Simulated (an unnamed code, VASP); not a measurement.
# CdF2: VASP beside the unnamed code

```
Cd F
1.0
     1.93221    1.11556    3.17886
    -1.93221    1.11556    3.17886
     0.00000   -2.23113    3.17886
Cd F
1 2
Direct
  0.00000 0.00000 0.00000
  0.24980 0.24980 0.24980
  0.75020 0.75020 0.75020
```

Alike in both runs: functional PBE; k mesh 6 × 6 × 6; occupations gaussian, width 0.1 eV; no spin polarisation.

The unnamed code relaxed the structure, and its values are those at the end. VASP's run is a single point on that final structure, the one shown.

|  | VASP | unnamed code |
| --- | --- | --- |
| version | VASP 6.6.1 | unnamed code |
| potentials or method | VASP PAW PBE potentials, release 64 (Cd, F) | scalar-relativistic, plane waves, PAW |
| plane-wave cutoff (eV) | 520 | 420 |
| valence electrons in the cell | 26 | 34 |

|  | VASP | unnamed code | unnamed code less VASP |
| --- | --- | --- | --- |
| gap on the k mesh at the Fermi level (eV) | 2.91 | 2.94 | +0.030 |
| least direct gap on the mesh (eV) | 3.44 | 3.47 | +0.030 |
| pressure (GPa) | 0.7 | 0.1 | -0.53 |

With one functional, cell and mesh, what is left measures potentials, basis and numerics. VASP's potentials hold 26 valence electrons a cell and the unnamed code's 34, so a difference there can come from the potentials and not from the codes.

Time and hardware:

- unnamed code: 15 s of wall time on 1 thread of an Intel Xeon Platinum 8375C (Ice Lake), started by `dft run input.yaml --threads 1 --pin off --max-ram 2048MiB --backend cpu --events-out ev --progress --plain --runs-dir out`.

Each time is that of a single run on a host shared with other jobs, which can slow it. The unnamed code's time covers its whole relaxation, of 10 steps. The unnamed code was a development build.
